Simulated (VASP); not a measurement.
Input of a VASP 6.6.1 run:

The input INCAR:

```
SYSTEM = HfB2
PREC     = Accurate       ! precision mode
ENCUT    = 600            ! plane-wave cutoff, eV
EDIFF    = 1E-8           ! SCF threshold, eV
ISMEAR   = -1             ! smearing method
SIGMA    = 0.08           ! smearing width, eV
LREAL    = .FALSE.        ! projectors in reciprocal space
LASPH    = .TRUE.         ! aspherical terms in the spheres
NELM     = 100            ! most SCF steps
ALGO     = Normal         ! electronic algorithm
ISIF     = 3              ! what is computed and relaxed
LWAVE    = .FALSE.        ! write WAVECAR
LCHARG   = .FALSE.        ! write CHGCAR
GGA      = PS             ! functional
IBRION   = 6              ! ionic algorithm
NFREE    = 2            
POTIM    = 0.015          ! step
NSW      = 1              ! ionic steps
```

KPOINTS

```
Automatic mesh
0
G
  16 16 12
  0 0 0
```

File POSCAR:

```
HfB2
1.0
    3.1033204232      0.0000000000      0.0000000000
   -1.5516602116      2.6875543226      0.0000000000
    0.0000000000      0.0000000000      3.4123721805
Hf B
1 2
Direct
    0.0000000000      0.0000000000      0.0000000000
    0.3333333333      0.6666666667      0.5000000000
    0.6666666667      0.3333333333      0.5000000000
```

Potentials or basis: VASP PAW PBE potentials, release 64 (Hf_pv, B).

Command:

```sh
$ cat potpaw_PBE.64/Hf_pv/POTCAR potpaw_PBE.64/B/POTCAR > POTCAR
$ mpirun -np 1 vasp_std > vasp.out
```

**Question.** What does it give for the Voigt bulk modulus?

**Answer.** 294 GPa.

**Question.** Predict the highest phonon frequency at Γ.

**Answer.** 851 cm⁻¹.

Phonon frequencies in cm⁻¹ (negative: imaginary):
| q point | frequencies |
| --- | --- |
| (0.000, 0.000, 0.000) | 0 0 0 469 469 501 567 851 851 |

On the elastic constants: the cell is under a pressure of 7.0 GPa, the mean of the first three numbers on the first "in kB" line of OUTCAR. By the convention of its IBRION = 6 tables, VASP leaves the pressure out of the nine constants of the upper-left block (C11, C12, …, C33). The slopes of stress against strain, which give the moduli and decide stability, include it. So 7.0 GPa was added to those nine, and the others, such as C44, are unchanged. That makes C11 674 GPa in place of 667, and the Voigt bulk modulus 294 GPa in place of 287.

Caveat: the cell is under stress, which shifts elastic constants; the PAW data sets were made with another functional, which shifts forces and pressure a little.

Cost: the PBEsol elastic-constant run behind this (3 atoms in its input) took 56 min of wall time on one MPI rank of virtual AMD Turin. The host was shared with other jobs.
